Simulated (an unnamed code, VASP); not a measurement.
## One calculation of CuF, two programs

INCAR

```
  PREC = Accurate
  ENCUT = 820
  EDIFF = 1E-6
  ISMEAR = -1
  SIGMA = 0.02
  LREAL = False
  LASPH = True
  NELM = 120
  ALGO = Normal
  ISIF = 2
  LWAVE = False
  LCHARG = True
  GGA = PE
  LELF = True
  LVHAR = True
  NBANDS = 34
  GGA_COMPAT = False
```

File KPOINTS:

```
Automatic mesh
0
Gamma
  9 9 4
```

File POSCAR:

```
CuF
1.0
    3.5708257896      0.0000000000      0.0000000000
   -1.7854128948      3.0924258462      0.0000000000
    0.0000000000      0.0000000000      5.5699291483
Cu F
2 2
Direct
    0.3333333333      0.6666666667      0.2500000000
    0.6666666667      0.3333333333      0.7500000000
    0.6666666667      0.3333333333      0.2500000000
    0.3333333333      0.6666666667      0.7500000000
```

Input for the unnamed code:

```yaml
crystal:
  lattice:
    - [3.5708257896, 0.0, 0.0]
    - [-1.7854128948, 3.0924258462, 0.0]
    - [0.0, 0.0, 5.5699291483]
  atoms:
    - { symbol: Cu, position: [0.3333333333, 0.6666666667, 0.25] }
    - { symbol: Cu, position: [0.6666666667, 0.3333333333, 0.75] }
    - { symbol: F, position: [0.6666666667, 0.3333333333, 0.25] }
    - { symbol: F, position: [0.3333333333, 0.6666666667, 0.75] }
kpoints:
  mp_grid: { grid: [9, 9, 4] }
hamiltonian:
  xc: pbe
scf:
  occupations: { method: fermi_dirac, width: 0.02 }
  n_extra_bands: 5
output:
  forces: true
  stress: true
  eigenvalues: true
```

Alike in both runs: task single point; functional PBE; k mesh 9 × 9 × 4; occupations fermi-dirac, width 0.02 eV; no spin polarisation.

|  | VASP | unnamed code |
| --- | --- | --- |
| version | VASP 6.6.1 | unnamed code |
| potentials or method | VASP PAW PBE potentials, release 64 (Cu_sv_GW, F) | plane waves, PAW |
| plane-wave cutoff (eV) | 820 | 420 |
| valence electrons in the cell | 52 | 52 |

```tsv
	VASP	unnamed code	unnamed code less VASP
pressure (GPa)	-2.2	-1.7	+0.51
traceless stress, the component that is largest in VASP (GPa)	0.86	0.95	+0.088
```

Time and hardware:

- unnamed code: 1.7 s of wall time on 2 threads of an Arm Neoverse V2, started by `dft run input.yaml --threads 2 --pin off --max-ram 2764MiB --backend cpu --events-out ev --progress --plain --runs-dir out`.

Each run was timed once on a host shared with other jobs, which can slow it. A time includes anything else that the run computed. The unnamed code was a development build. These times show the scale of the cost.
